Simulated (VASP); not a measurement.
Here is a VASP 6.6.1 calculation.

File INCAR:

```
ALGO = Normal ; EDIFF = 1E-6
ENCUT = 520 ; GGA = PE
ISIF = 2 ; ISMEAR = 0
LASPH = T ; LCHARG = F
LREAL = F ; LWAVE = F
NBANDS = 18 ; NELM = 80
PREC = Accurate ; SIGMA = 0.15
```

Contents of KPOINTS:

```
k-points
0
Gamma
  18 18 18
```

File POSCAR:

```
Si2W
1.0
   -1.5705355019      1.5705355019      4.1576786341
    1.5705355019     -1.5705355019      4.1576786341
    1.5705355019      1.5705355019     -4.1576786341
Si W
2 1
Direct
    0.3027953053      0.3027953053      0.0000000000
    0.6972046947      0.6972046947      0.0000000000
    0.0000000000      0.0000000000      0.0000000000
```

Potentials or basis: VASP PAW PBE potentials, release 64 (Si, W_sv).

The run is started by

```console
$ cat potpaw_PBE.64/Si/POTCAR potpaw_PBE.64/W_sv/POTCAR > POTCAR
$ mpirun -np 1 vasp_std > vasp.out
```

Task: Estimate the band gap on the k mesh.

Result: Zero (bands 11 and 12 overlap by 2.57 eV).

Task: Estimate the pressure.

Result: 3.6 GPa.

Task: What does it give for the largest force?

Result: 3.490 eV/Å.

Forces on the atoms (eV/Å):
```
Si   0.000  0.000  3.490
Si   0.000  0.000 -3.490
W    0.000  0.000  0.000
```

Caveat: the stress differs along the axes, from -12 to 12 GPa; spin-orbit coupling is left out, which moves the levels of the heavy elements; forces of over 1 eV/Å act on the atoms, so gaps and moduli don't describe the material at rest.

Time and hardware: the PBE single point behind this (3 atoms in its input) needed 6.7 min on one MPI rank of Intel Xeon Platinum 8259CL (Skylake/Cascade Lake). The host was shared with other jobs, which can slow a run.
